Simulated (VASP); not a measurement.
# TiO (P-6m2) in VASP: a series of runs

TiO is run at these levels: r2SCAN; tasks: single point.

Program: VASP 6.6.1. These are calculated values, not measurements. Logs are shortened: lines on timing, memory, paths and dates and some standing lists are left out, and cuts for length are marked.

## (1) The cell of the first run

It takes space group P-6m2 (No. 187, hexagonal). Conventional cell: a = 2.833 Å, b = 2.833 Å, c = 2.843 Å, α = 90.00°, β = 90.00°, γ = 120.00°. Ti (site symmetry -6m2) has 6 O at 2.17 Å and 8 Ti at 2.83 to 2.84 Å within 2.9 Å. O (site symmetry -6m2) has 6 Ti at 2.17 Å and 8 O at 2.83 to 2.84 Å within 2.9 Å.

## (2) Single point, r2SCAN (9.88 Å³/atom)

POSCAR

```
TiO
1.0
    2.8332460352      0.0000000000      0.0000000000
   -1.4166230176      2.4536630417      0.0000000000
    0.0000000000      0.0000000000      2.8426476667
Ti O
1 1
Direct
    0.6666666667      0.3333333333      0.0000000000
    0.0000000000      0.0000000000      0.5000000000
```

INCAR.step1

```
SYSTEM = TiO
ALGO = Normal
EDIFF = 1E-4
ENCUT = 520
GGA = PE
ISMEAR = 0
LASPH = .TRUE.
LCHARG = .FALSE.
LREAL = .FALSE.
LWAVE = .TRUE.
NBANDS = 16
NELM = 60
PREC = Accurate
SIGMA = 0.1
```

INCAR.step2

```
SYSTEM = TiO
ALGO = Normal
EDIFF = 1E-6
ENCUT = 520
ISIF = 2
ISMEAR = 0
ISTART = 1
LASPH = .TRUE.
LCHARG = .TRUE.
LELF = .TRUE.
LMIXTAU = .TRUE.
LREAL = .FALSE.
LVHAR = .TRUE.
LWAVE = .FALSE.
METAGGA = R2SCAN
NBANDS = 16
NELM = 60
PREC = Accurate
SIGMA = 0.1
```

KPOINTS

```
k-points
0
G
  18 18 14
  0 0 0
```

Potentials or basis: VASP PAW PBE potentials, release 64 (Ti_sv, O).

Started as:

```bash
$ cat potpaw_PBE.64/Ti_sv/POTCAR potpaw_PBE.64/O/POTCAR > POTCAR
$ cp INCAR.step1 INCAR
$ mpirun -np 1 vasp_std > vasp.out
$ cp INCAR.step2 INCAR
$ mpirun -np 1 vasp_std > vasp.out
```

OUTCAR:

```text
SYSTEM = TiO
   EDIFF = 1E-6
   ENCUT = 520
   ISIF = 2
   ISMEAR = 0
   ISTART = 1
   LASPH = .TRUE.
   LREAL = .FALSE.
   METAGGA = R2SCAN
   NELM = 60
   PREC = Accurate

 ion  position               nearest neighbor table
   1  0.667  0.333  0.000-   2 2.17   2 2.17   2 2.17   2 2.17   2 2.17   2 2.17
   2  0.000  0.000  0.500-   1 2.17   1 2.17   1 2.17   1 2.17   1 2.17   1 2.17

  LATTYP: Found a hexagonal cell.
 ALAT       =     2.8332460352
 C/A-ratio  =     1.0033183251

  Lattice vectors:

 A1 = (   2.8332460352,   0.0000000000,   0.0000000000)
 A2 = (  -1.4166230176,   2.4536630417,   0.0000000000)
 A3 = (   0.0000000000,   0.0000000000,   2.8426476667)

Analysis of symmetry for initial positions (statically):
=====================================================================
 Subroutine PRICEL returns:
 Original cell was already a primitive cell.

 Routine SETGRP: Setting up the symmetry group for a
 hexagonal supercell.

 Subroutine GETGRP returns: Found 12 space group operations
 (whereof 12 operations were pure point group operations)
 out of a pool of 24 trial point group operations.

The static configuration has the point symmetry D_3h.

Analysis of symmetry for dynamics (positions and initial velocities):
=====================================================================
 Subroutine PRICEL returns:
 Original cell was already a primitive cell.

 Routine SETGRP: Setting up the symmetry group for a
 hexagonal supercell.

 Subroutine GETGRP returns: Found 12 space group operations
 (whereof 12 operations were pure point group operations)
 out of a pool of 24 trial point group operations.

The dynamic configuration has the point symmetry D_3h.

 Subroutine INISYM returns: Found 12 space group operations
 (whereof 12 operations are pure point group operations),
 and found     1 'primitive' translations

----------------------------------------------------------------------------------------

                                     Primitive cell

  volume of cell :      19.7616

  direct lattice vectors                    reciprocal lattice vectors
     2.833246035  0.000000000  0.000000000     0.352952051  0.203776962  0.000000000
    -1.416623018  2.453663042  0.000000000     0.000000000  0.407553924  0.000000000
     0.000000000  0.000000000  2.842647667     0.000000000  0.000000000  0.351784715

  length of vectors
     2.833246035  2.833246035  2.842647667     0.407553924  0.407553924  0.351784715

[... 79 lines left out ...]
   NELM   =     60;   NELMIN=  2; NELMDL=  0     # of ELM steps
   EDIFF  = 0.1E-05   stopping-criterion for ELM
   LREAL  =      F    real-space projection
   EDIFFG = 0.1E-04   stopping-criterion for IOM
   NSW    =      0    number of steps for IOM
   IBRION =     -1    ionic relax: 0-MD 1-quasi-New 2-CG
   NFREE  =      0    steps in history (QN), initial steepest desc. (CG)
   ISIF   =      2    stress and relaxation
   ISYM   =      2    0-nonsym 1-usesym 2-fastsym
   POTIM  = 0.5000    time-step for ionic-motion
   TEBEG  =    0.0;   TEEND  =   0.0 temperature during run
   PSTRESS=    0.0 pullay stress
   NELECT =      18.0000    total number of electrons
   NUPDOWN=      -1.0000    fix difference up-down
   EMIN   =  10.00;   EMAX   =-10.00  energy-range for DOS
   EFERMI =   0.00;   METHOD = LEGACY
   ISMEAR =     0;   SIGMA  =   0.10  broadening in eV -4-tet -1-fermi 0-gaus
   EFERMI_NEDOS =   21; number of points for ismear=-14 and -15
   IALGO  =     38    algorithm
   IMIX   =      4    mixing-type and parameters
     AMIX     =   0.40;   BMIX     =  1.00
     AMIX_MAG =   1.60;   BMIX_MAG =  1.00
  volume/ion in A,a.u.               =       9.88        66.68
  Fermi-wavevector in a.u.,A,eV,Ry     =   1.586932  2.998866 34.264265  2.518352
  Thomas-Fermi vector in A             =   2.686167
   LORBIT       =      0    0 simple, 1 ext, 2 COOP (PROOUT), +10 PAW based schemes
   METAGGA = R2SCAN    functional components
   LHFCALC =     F    Hartree Fock is set to
   AEXX    =    0.0000 exact exchange contribution
   IVDW    =     0    specifies the selected vdW correction
   LEPSILON=     F    determine dielectric tensor
   LRPA    =     F    only Hartree local field effects (RPA)
 non-spin polarized calculation
 Gauss-broadening in eV      SIGMA  =   0.10
  energy-cutoff  :      520.00
  volume of cell :       19.76
 maximum number of plane-waves:       546
 NGX is ok and might be reduce to    24
   NGX = 11   NGY = 11   NGZ = 11

 number of electron      18.0000005 magnetization

 Free energy of the ion-electron system (eV)
  ---------------------------------------------------
  ext. energy  EPLUGINS =         0.00000000
  ---------------------------------------------------
  free energy    TOTEN  =       -24.37086756 eV

  energy without entropy =      -24.37067417  energy(sigma->0) =      -24.37077087

 E-fermi :  11.1901     XC(G=0): -13.5352

 val. band max:       11.1669789065   @ k =   0.0000   0.0000   0.3571
 cond. band min:      11.2021955659   @ k =   0.0000   0.0000   0.5000
 fundamental gap:      0.0352166593
 Fermi energy:        11.1901351269

 k-point     1 :       0.0000    0.0000    0.0000
  band No.  band energies     occupation
      1     -49.0478      2.00000
      2     -24.1785      2.00000
      3     -23.8553      2.00000
      4     -23.8553      2.00000
      5     -11.9135      2.00000
      6       5.2558      2.00000
[... 433 lines left out ...]
      3     -24.0784      2.00000
      4     -24.0680      2.00000
      5     -10.7102      2.00000
      6       2.1799      2.00000
[... 8 lines left out ...]
     15      23.3847      0.00000
     16      26.5106      0.00000

 [... further k-points ...]

------------------------ aborting loop because EDIFF is reached ----------------------------------------

  FORCE on cell =-STRESS in cart. coord.  units (eV):
  Direction    XX          YY          ZZ          XY          YZ          ZX
  --------------------------------------------------------------------------------------
  -------------------------------------------------------------------------------------
  Total       -0.6899784     -0.6899784     -0.6229726      0.0000000     -0.0000000     -0.0000000
  in kB      -55.9401738    -55.9401738    -50.5076670      0.0000000     -0.0000000     -0.0000000
  external PRESSURE =     -54.1293382 kB  Pullay stress =       0.0000000 kB

 VOLUME and BASIS-vectors are now :
 -----------------------------------------------------------------------------
  energy-cutoff  :      520.00
  volume of cell :       19.76
      direct lattice vectors                 reciprocal lattice vectors
     2.833246035  0.000000000  0.000000000     0.352952051  0.203776962  0.000000000
    -1.416623018  2.453663042  0.000000000     0.000000000  0.407553924  0.000000000
     0.000000000  0.000000000  2.842647667     0.000000000  0.000000000  0.351784715

 POSITION                                       TOTAL-FORCE (eV/Angst)
 -----------------------------------------------------------------------------------
      1.41662      0.81789      0.00000        -0.000000     -0.000000      0.000000
      0.00000      0.00000      1.42132         0.000000      0.000000      0.000000
 -----------------------------------------------------------------------------------
    total drift:                               -0.000000      0.000000      0.000000

  FREE ENERGIE OF THE ION-ELECTRON SYSTEM (eV)
  ---------------------------------------------------
  free  energy   TOTEN  =       -24.3708675607 eV

  energy  without entropy=      -24.3706741722  energy(sigma->0) =      -24.37077087
```

OUTCAR.step1:

```text
SYSTEM = TiO
   EDIFF = 1E-4
   ENCUT = 520
   GGA = PE
   ISMEAR = 0
   LASPH = .TRUE.
   LREAL = .FALSE.
[... 678 lines left out ...]
      1.41662      0.81789      0.00000        -0.000000      0.000000      0.000000
      0.00000      0.00000      1.42132         0.000000      0.000000      0.000000
 -----------------------------------------------------------------------------------
    total drift:                               -0.000000      0.000000      0.000000

  FREE ENERGIE OF THE ION-ELECTRON SYSTEM (eV)
  ---------------------------------------------------
  free  energy   TOTEN  =       -17.7260639651 eV

  energy  without entropy=      -17.7258338381  energy(sigma->0) =      -17.72594890
```

OSZICAR.step1:

```text
N       E                     dE             d eps       ncg     rms          rms(c)
DAV:   1     0.163392836306E+03    0.16339E+03   -0.97744E+03  9480   0.143E+03
DAV:   2    -0.778073475512E+01   -0.17117E+03   -0.16322E+03 10168   0.376E+02
DAV:   3    -0.203234234015E+02   -0.12543E+02   -0.12463E+02 16416   0.967E+01
DAV:   4    -0.206030417347E+02   -0.27962E+00   -0.27947E+00 10544   0.122E+01
DAV:   5    -0.206081837449E+02   -0.51420E-02   -0.51420E-02 12080   0.143E+00    0.141E+01
DAV:   6    -0.179022660131E+02    0.27059E+01   -0.97416E+00 13536   0.421E+01    0.532E+00
DAV:   7    -0.177363259321E+02    0.16594E+00   -0.65121E-01 11464   0.101E+01    0.350E+00
DAV:   8    -0.177368410649E+02   -0.51513E-03   -0.25209E-01 12736   0.571E+00    0.111E+00
DAV:   9    -0.177251821706E+02    0.11659E-01   -0.56399E-02 10424   0.320E+00    0.493E-01
DAV:  10    -0.177262647845E+02   -0.10826E-02   -0.31971E-03 11584   0.702E-01    0.137E-01
DAV:  11    -0.177260663440E+02    0.19844E-03   -0.48149E-04 11440   0.275E-01    0.411E-02
DAV:  12    -0.177260639651E+02    0.23788E-05   -0.29770E-05  5496   0.567E-02
   1 F= -.17726064E+02 E0= -.17725949E+02  d E =-.230127E-03
```

Wall time 3.1 min (1 thread of Intel Xeon Platinum 8488C (Sapphire Rapids), shared host); peak memory 0.22 GiB.

What came out:

```yaml
Free_energy: -24.3709 eV
Pressure: -5.4 GPa
Band_gap_on_the_k_mesh: zero (bands 9 and 10 overlap by 0.03 eV)
```

Stress tensor (GPa, compression positive):
```
-5.59  0.00  0.00
 0.00 -5.59  0.00
 0.00  0.00 -5.05
```

Caveat: the cell stands under tension; the PAW data sets were made with another functional, which shifts forces and pressure a little; semilocal functionals often make such compounds metallic where correlation or magnetic order opens a gap, which also shifts bond lengths.

## (3) Single point, r2SCAN (10.17 Å³/atom)

This run uses another cell than the first one, of 10.17 Å³/atom.

POSCAR

```
TiO
1.0
    2.8622921528      0.0000000000      0.0000000000
   -1.4311460764      2.4788177174      0.0000000000
    0.0000000000      0.0000000000      2.8663705581
Ti O
1 1
Direct
    0.6666666667      0.3333333333      0.0000000000
    0.0000000000      0.0000000000      0.5000000000
```

INCAR.step1

```
PREC     = Accurate       # precision mode
ENCUT    = 520            # plane-wave cutoff, eV
ISMEAR   = 0              # smearing method
SIGMA    = 0.1            # smearing width, eV
LREAL    = False          # projectors in reciprocal space
LASPH    = True           # aspherical terms in the spheres
NELM     = 60             # most SCF steps
NBANDS   = 16             # bands
GGA      = PE             # functional
ALGO     = Normal         # electronic algorithm
EDIFF    = 1E-4           # SCF threshold, eV
LWAVE    = True           # write WAVECAR
LCHARG   = False          # write CHGCAR
```

INCAR.step2

```
PREC     = Accurate       # precision mode
ENCUT    = 520            # plane-wave cutoff, eV
EDIFF    = 1E-7           # SCF threshold, eV
ISMEAR   = 0              # smearing method
SIGMA    = 0.1            # smearing width, eV
LREAL    = False          # projectors in reciprocal space
LASPH    = True           # aspherical terms in the spheres
NELM     = 60             # most SCF steps
ALGO     = Normal         # electronic algorithm
ISIF     = 2              # what is computed and relaxed
LWAVE    = False          # write WAVECAR
LCHARG   = False          # write CHGCAR
METAGGA  = R2SCAN         # meta-GGA
LMIXTAU  = True         
NBANDS   = 16             # bands
ISTART   = 1
```

KPOINTS

```
regular mesh
0
Gamma
  18 18 14
```

Potentials or basis: VASP PAW PBE potentials, release 64 (Ti_sv, O).

Started as:

```bash
$ cat potpaw_PBE.64/Ti_sv/POTCAR potpaw_PBE.64/O/POTCAR > POTCAR
$ cp INCAR.step1 INCAR
$ mpirun -np 1 vasp_std > vasp.out
$ cp INCAR.step2 INCAR
$ mpirun -np 1 vasp_std > vasp.out
```

It took 3.2 min on 1 thread of Intel Xeon Platinum 8488C (Sapphire Rapids), shared host; peak memory 0.22 GiB.

Results (log left out):

- Free energy: -24.3410 eV
- Pressure: -11.6 GPa
- Band gap on the k mesh: zero (bands 9 and 10 overlap by 0.03 eV)

Stress tensor (GPa, compression positive):
```
-11.74   0.00   0.00
  0.00 -11.74   0.00
  0.00   0.00 -11.25
```

Levels at points of the mesh, in eV from the Fermi level:
```
           k point  band 6  band 7  band 8  band 9  band 10  band 11  band 12  band 13
(0.00, 0.00, 0.00)   -5.81   -5.81   -5.65   -2.97     1.53     1.56     1.56     2.18
(0.50, 0.00, 0.00)   -9.03   -6.59   -5.62   -2.42     1.73     1.79     2.78     2.80
(0.00, 0.00, 0.50)   -9.40   -5.46   -5.46    0.02     0.02     0.55     2.01     2.01
(0.50, 0.00, 0.50)   -8.11   -7.98   -6.70   -0.94     1.79     2.71     2.76     3.51
```

Caveat: the cell stands under tension; the PAW data sets were made with another functional, which shifts forces and pressure a little; semilocal functionals often make such compounds metallic where correlation or magnetic order opens a gap, which also shifts bond lengths.

The gap in the log of VASP goes by the Fermi energy; the results here count the filled bands.